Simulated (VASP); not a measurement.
SnSe, 4 atoms in the cell. The typed cell holds 4 atoms: a = 4.292 Å, b = 4.292 Å, c = 5.971 Å, α = 90.00°, β = 90.00°, γ = 90.00°. 

* Program: VASP 6.6.1
* Task: single point
* Functional: PBE
* Dispersion: D3(BJ)
* Potentials or basis: VASP PAW PBE potentials, release 64 (Sn_d, Se)
* Cutoff: 520 eV
* k mesh: 8 × 8 × 6
* Occupations: gaussian, width 0.03 eV
* Spin: no spin polarisation
* Dipole correction: no
* Further INCAR settings: ALGO = Normal; EDIFF = 1e-06; NBANDS = 28

Potentials or basis: VASP PAW PBE potentials, release 64 (Sn_d, Se).

Launch:

```sh
$ cat potpaw_PBE.64/Sn_d/POTCAR potpaw_PBE.64/Se/POTCAR > POTCAR
$ mpirun -np 1 vasp_std > vasp.out
```

Hardware: 1 thread of Oxide Virtual Turin-like Processor (shared host).

Question: Estimate the wall time of this run.

Answer: Wall time 2.2 min on 1 thread of Oxide Virtual Turin-like Processor, on a shared host, peak memory 0.29 GiB. Counts: scf iterations 13, k points 60.
